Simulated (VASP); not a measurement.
Set up this calculation in VASP 6.6.1, as the native input.

| Quantity | Value |
| --- | --- |
| Task | single point |
| Functional | PBE |
| Potentials or basis | VASP PAW PBE potentials, release 64 (In_d, Sb) |
| Cutoff | 500 eV |
| k mesh | 6 × 6 × 6 |
| Occupations | fermi-dirac, width 0.02 eV |
| Spin | no spin polarisation |
| Dipole correction | no |
| Further INCAR settings | ALGO = Normal; EDIFF = 1e-06; NBANDS = 16 |

The structure of InSb lies in POSCAR:

```
InSb
1.0
    0.0000000000      3.3519541318      3.3519541318
    3.3519541318      0.0000000000      3.3519541318
    3.3519541318      3.3519541318      0.0000000000
In Sb
1 1
Direct
    0.0000000000      0.0000000000      0.0000000000
    0.2500000000      0.2500000000      0.2500000000
```

These files were run (other wordings do the same):

INCAR

```
PREC = Accurate
ENCUT = 500
EDIFF = 1E-6
ISMEAR = -1
SIGMA = 0.02
LREAL = F
LASPH = T
NELM = 120
ALGO = Normal
ISIF = 2
LWAVE = F
LCHARG = F
GGA = PE
NBANDS = 16
GGA_COMPAT = F
```

KPOINTS

```
regular mesh
0
Gamma
  6 6 6
```

Potentials or basis: VASP PAW PBE potentials, release 64 (In_d, Sb).

Run with:

```bash
$ cat potpaw_PBE.64/In_d/POTCAR potpaw_PBE.64/Sb/POTCAR > POTCAR
$ mpirun -np 1 vasp_std > vasp.out
```

It gave:

```yaml
Pressure: -1.0 GPa
Band_gap_on_the_k_mesh: zero (filled and empty bands touch)
```

Caveat: semilocal functionals underestimate gaps, and a narrow one can read as zero; spin-orbit coupling is left out, which moves the levels of the heavy elements.

It took 14 s on 1 thread of Intel Xeon 8481C, with other jobs on the host, peak memory 0.21 GiB.
